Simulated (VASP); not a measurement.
# Ag (Fm-3m) in VASP: single point with r2SCAN+D4

Aim: the single point of Ag with r2SCAN+D4.

Everything below comes from runs of VASP 6.6.1. Logs are shortened: lines on timing, memory, paths and dates and some standing lists are left out, and cuts for length are marked.

## 1. The cell of the first run

The structure is cubic, space group Fm-3m (No. 225). Conventional cell: a = 4.078 Å, b = 4.078 Å, c = 4.078 Å, α = 90.00°, β = 90.00°, γ = 90.00°. Within 3.8 Å of Ag (site symmetry m-3m) lie 12 Ag at 2.88 Å.

## 2. Single point, r2SCAN+D4

Input file POSCAR:

```
Ag
1.0
    0.0000000000      2.0390975061      2.0390975061
    2.0390975061      0.0000000000      2.0390975061
    2.0390975061      2.0390975061      0.0000000000
Ag
1
Direct
    0.0000000000      0.0000000000      0.0000000000
```

Input file INCAR.step1:

```
ALGO = Normal
EDIFF = 1E-5
ENCUT = 550
GGA = PE
GGA_COMPAT = False
ISMEAR = 0
LASPH = True
LCHARG = False
LREAL = False
LWAVE = True
NBANDS = 12
NELM = 120
PREC = Accurate
SIGMA = 0.05
```

Input file INCAR.step2:

```
ALGO = Normal
EDIFF = 1E-6
ENCUT = 550
GGA_COMPAT = False
ISIF = 2
ISMEAR = 0
ISTART = 1
IVDW = 13
LASPH = True
LCHARG = False
LMIXTAU = True
LREAL = False
LWAVE = False
METAGGA = R2SCAN
NBANDS = 12
NELM = 120
PREC = Accurate
SIGMA = 0.05
VDW_A1 = 0.51559235
VDW_A2 = 5.77342911
VDW_S6 = 1.0
VDW_S8 = 0.6018749
```

Input file KPOINTS:

```
k-points
0
Gamma
  7 7 7
```

Potentials or basis: VASP PAW PBE potentials, release 64 (Ag).

Command:

```console
$ cat potpaw_PBE.64/Ag/POTCAR > POTCAR
$ cp INCAR.step1 INCAR
$ mpirun -np 1 vasp_std > vasp.out
$ cp INCAR.step2 INCAR
$ mpirun -np 1 vasp_std > vasp.out
```

OUTCAR:

```text
EDIFF = 1E-6
   ENCUT = 550
   ISIF = 2
   ISMEAR = 0
   ISTART = 1
   IVDW = 13
   LASPH = True
   LREAL = False
   METAGGA = R2SCAN
   NELM = 120
   PREC = Accurate

 ion  position               nearest neighbor table
   1  0.000  0.000  0.000-

  LATTYP: Found a face centered cubic cell.
 ALAT       =     4.0781950122

  Lattice vectors:

 A1 = (   0.0000000000,   2.0390975061,   2.0390975061)
 A2 = (   2.0390975061,   0.0000000000,   2.0390975061)
 A3 = (   2.0390975061,   2.0390975061,   0.0000000000)

Analysis of symmetry for initial positions (statically):
=====================================================================
 Subroutine PRICEL returns:
 Original cell was already a primitive cell.

 Routine SETGRP: Setting up the symmetry group for a
 face centered cubic supercell.

 Subroutine GETGRP returns: Found 48 space group operations
 (whereof 48 operations were pure point group operations)
 out of a pool of 48 trial point group operations.

The static configuration has the point symmetry O_h .

Analysis of symmetry for dynamics (positions and initial velocities):
=====================================================================
 Subroutine PRICEL returns:
 Original cell was already a primitive cell.

 Routine SETGRP: Setting up the symmetry group for a
 face centered cubic supercell.

 Subroutine GETGRP returns: Found 48 space group operations
 (whereof 48 operations were pure point group operations)
 out of a pool of 48 trial point group operations.

The dynamic configuration has the point symmetry O_h .

 Subroutine INISYM returns: Found 48 space group operations
 (whereof 48 operations are pure point group operations),
 and found     1 'primitive' translations

----------------------------------------------------------------------------------------

                                     Primitive cell

  volume of cell :      16.9568

  direct lattice vectors                    reciprocal lattice vectors
     0.000000000  2.039097506  2.039097506    -0.245206518  0.245206518  0.245206518
     2.039097506  0.000000000  2.039097506     0.245206518 -0.245206518  0.245206518
     2.039097506  2.039097506  0.000000000     0.245206518  0.245206518 -0.245206518

  length of vectors
     2.883719348  2.883719348  2.883719348     0.424710148  0.424710148  0.424710148

  position of ions in fractional coordinates (direct lattice)
     0.000000000  0.000000000  0.000000000

  ion indices of the primitive-cell ions
   primitive index   ion index
                 1           1

----------------------------------------------------------------------------------------

 KPOINTS: k-points

Automatic generation of k-mesh.
 Grid dimensions read from file:
 generate k-points for:    7    7    7

 Generating k-lattice:

  Cartesian coordinates                     Fractional coordinates (reciprocal lattice)
    -0.035029503  0.035029503  0.035029503     0.142857143  0.000000000  0.000000000
     0.035029503 -0.035029503  0.035029503     0.000000000  0.142857143  0.000000000
     0.035029503  0.035029503 -0.035029503     0.000000000  0.000000000  0.142857143

  Length of vectors
     0.060672878  0.060672878  0.060672878

  Shift w.r.t. Gamma in fractional coordinates (k-lattice)
     0.000000000  0.000000000  0.000000000

 Subroutine IBZKPT returns following result:
 ===========================================

 Found     20 irreducible k-points:

 Following reciprocal coordinates:
            Coordinates               Weight
  0.000000  0.000000  0.000000      1.000000
  0.142857  0.000000  0.000000      8.000000
  0.285714  0.000000  0.000000      8.000000
  0.428571  0.000000  0.000000      8.000000
  0.142857  0.142857  0.000000      6.000000
  0.285714  0.142857  0.000000     24.000000
[... 12 lines left out ...]
 -0.428571  0.428571  0.142857     24.000000
 -0.285714  0.428571  0.142857     24.000000
   k-points           NKPTS =     20   k-points in BZ     NKDIM =     20   number of bands    NBANDS=     12
   number of dos      NEDOS =    301   number of ions     NIONS =      1
   total plane-waves  NPLWV =  13824
   dimension x,y,z NGX =    24 NGY =   24 NGZ =   24
   dimension x,y,z NGXF=    48 NGYF=   48 NGZF=   48
   ions per type =               1
   NGX,Y,Z   is equivalent  to a cutoff of  13.84, 13.84, 13.84 a.u.
   NGXF,Y,Z  is equivalent  to a cutoff of  27.67, 27.67, 27.67 a.u.
 SYSTEM =  unknown system
   PREC   = accura    normal or accurate (medium, high low for compatibility)
   ISTART =      1    job   : 0-new  1-cont  2-samecut
   ICHARG =      0    charge: 1-file 2-atom 10-const
   ISPIN  =      1    spin polarized calculation?
   LNONCOLLINEAR =      F non collinear calculations
   LSORBIT =      F    spin-orbit coupling
   LASPH  =      T    aspherical Exc in radial PAW
   ENCUT  =  550.0 eV  40.42 Ry    6.36 a.u.   5.51  5.51  5.51*2*pi/ulx,y,z
   NELM   =    120;   NELMIN=  2; NELMDL=  0     # of ELM steps
   EDIFF  = 0.1E-05   stopping-criterion for ELM
   LREAL  =      F    real-space projection
   EDIFFG = 0.1E-04   stopping-criterion for IOM
   NSW    =      0    number of steps for IOM
   IBRION =     -1    ionic relax: 0-MD 1-quasi-New 2-CG
   NFREE  =      0    steps in history (QN), initial steepest desc. (CG)
   ISIF   =      2    stress and relaxation
   ISYM   =      2    0-nonsym 1-usesym 2-fastsym
   POTIM  = 0.5000    time-step for ionic-motion
   TEBEG  =    0.0;   TEEND  =   0.0 temperature during run
   PSTRESS=    0.0 pullay stress
   NELECT =      11.0000    total number of electrons
   NUPDOWN=      -1.0000    fix difference up-down
   EMIN   =  10.00;   EMAX   =-10.00  energy-range for DOS
   EFERMI =   0.00;   METHOD = LEGACY
   ISMEAR =     0;   SIGMA  =   0.05  broadening in eV -4-tet -1-fermi 0-gaus
   EFERMI_NEDOS =   21; number of points for ismear=-14 and -15
   IALGO  =     38    algorithm
   IMIX   =      4    mixing-type and parameters
     AMIX     =   0.40;   BMIX     =  1.00
     AMIX_MAG =   1.60;   BMIX_MAG =  1.00
  volume/ion in A,a.u.               =      16.96       114.43
  Fermi-wavevector in a.u.,A,eV,Ry     =   1.417178  2.678078 27.325852  2.008393
  Thomas-Fermi vector in A             =   2.538435
   LORBIT       =      0    0 simple, 1 ext, 2 COOP (PROOUT), +10 PAW based schemes
   METAGGA = R2SCAN    functional components
   LHFCALC =     F    Hartree Fock is set to
   AEXX    =    0.0000 exact exchange contribution
   IVDW    =    13    specifies the selected vdW correction
   LEPSILON=     F    determine dielectric tensor
   LRPA    =     F    only Hartree local field effects (RPA)
 non-spin polarized calculation
 Gauss-broadening in eV      SIGMA  =   0.05
  energy-cutoff  :      550.00
  volume of cell :       16.96
 maximum number of plane-waves:       531
 NGX is ok and might be reduce to    24

 number of electron      10.9999999 magnetization

 Free energy of the ion-electron system (eV)
  ---------------------------------------------------
  ext. energy  EPLUGINS =         0.00000000
  ---------------------------------------------------
  free energy    TOTEN  =       -21.40760515 eV

  energy without entropy =      -21.40712249  energy(sigma->0) =      -21.40736382

 E-fermi :   8.9700     XC(G=0): -13.0061

 val. band max:        7.8290978369   @ k =   0.4286   0.2857   0.0000
 cond. band min:       8.9774668163   @ k =   0.4286   0.4286   0.0000
 fundamental gap:      1.1483689795
 Fermi energy:         8.9700270493

 k-point     1 :       0.0000    0.0000    0.0000
  band No.  band energies     occupation
      1       0.5058      2.00000
      2       3.3474      2.00000
      3       3.3474      2.00000
      4       3.3474      2.00000
      5       4.4012      2.00000
      6       4.4012      2.00000
      7      25.1635      0.00000
      8      28.9382      0.00000
      9      28.9382      0.00000
     10      28.9382      0.00000
     11      33.9351      0.00000
     12      34.9990      0.00000

 k-point     2 :       0.1429    0.0000    0.0000
  band No.  band energies     occupation
      1       1.1278      2.00000
      2       3.2512      2.00000
      3       3.4962      2.00000
      4       3.4962      2.00000
      5       4.3661      2.00000
      6       4.3661      2.00000
      7      24.1838      0.00000
      8      26.2124      0.00000
      9      29.1222      0.00000
     10      29.1222      0.00000
     11      32.6812      0.00000
     12      34.1551      0.00000

 k-point     3 :       0.2857    0.0000    0.0000
  band No.  band energies     occupation
      1       1.9129      2.00000
      2       3.5184      2.00000
      3       3.5184      2.00000
      4       4.1823      2.00000
      5       4.6577      2.00000
      6       4.6577      2.00000
      7      18.6751      0.00000
      8      25.5487      0.00000
      9      28.7121      0.00000
     10      28.7121      0.00000
     11      32.4751      0.00000
     12      32.4751      0.00000
[... 226 lines left out ...]
 k-point    19 :      -0.4286    0.4286    0.1429
  band No.  band energies     occupation
      1       2.1937      2.00000
      2       2.2735      2.00000
      3       4.0815      2.00000
      4       4.8240      2.00000
      5       5.3041      2.00000
      6      10.6465      0.00000
      7      17.2714      0.00000
      8      17.7928      0.00000
      9      18.3526      0.00000
     10      28.7459      0.00000
     11      30.2077      0.00000
     12      35.9838      0.00000

 k-point    20 :      -0.2857    0.4286    0.1429
  band No.  band energies     occupation
      1       2.4323      2.00000
      2       2.8159      2.00000
      3       3.4326      2.00000
      4       4.4382      2.00000
      5       5.2972      2.00000
      6      13.5144      0.00000
      7      14.1695      0.00000
      8      16.2002      0.00000
      9      19.3067      0.00000
     10      29.3705      0.00000
     11      33.6286      0.00000
     12      35.1129      0.00000

------------------------ aborting loop because EDIFF is reached ----------------------------------------

  DFT-D4 for vdW energy calculation

  Edisp (eV):   -0.19740

  FORCE on cell =-STRESS in cart. coord.  units (eV):
  Direction    XX          YY          ZZ          XY          YZ          ZX
  --------------------------------------------------------------------------------------
  -------------------------------------------------------------------------------------
  Total       0.01523     0.01523     0.01523     0.00000     0.00000    -0.00000
  in kB       1.43879     1.43879     1.43879     0.00000     0.00000    -0.00000
  external pressure =        1.44 kB  Pullay stress =        0.00 kB

 VOLUME and BASIS-vectors are now :
 -----------------------------------------------------------------------------
  energy-cutoff  :      550.00
  volume of cell :       16.96
      direct lattice vectors                 reciprocal lattice vectors
     0.000000000  2.039097506  2.039097506    -0.245206518  0.245206518  0.245206518
     2.039097506  0.000000000  2.039097506     0.245206518 -0.245206518  0.245206518
     2.039097506  2.039097506  0.000000000     0.245206518  0.245206518 -0.245206518

 POSITION                                       TOTAL-FORCE (eV/Angst)
 -----------------------------------------------------------------------------------
      0.00000      0.00000      0.00000        -0.000000      0.000000      0.000000
 -----------------------------------------------------------------------------------
    total drift:                               -0.000000      0.000000      0.000000

  FREE ENERGIE OF THE ION-ELECTRON SYSTEM (eV)
  ---------------------------------------------------
  free  energy   TOTEN  =       -21.6050051347 eV

  energy  without entropy=      -21.6045224796  energy(sigma->0) =      -21.60476381
```

Run time: 19 s. Hardware: 1 thread of Intel Xeon 8481C, shared host; peak memory 0.15 GiB.

What came out:

| Item | Value |
| --- | --- |
| Free energy | -21.6050 eV |
| Pressure | 0.1 GPa |
| Band gap on the k mesh | zero (an odd number of electrons rules out a gap without spin polarisation) |
| Dispersion energy per atom | -0.197 eV |

Caveat: the k points lie up to 0.38 Å⁻¹ apart, too coarse for converged energies and pressures of a metal; the PAW data sets were made with another functional, which shifts forces and pressure a little.

The gap in the log of VASP goes by the Fermi energy; the results here count the filled bands.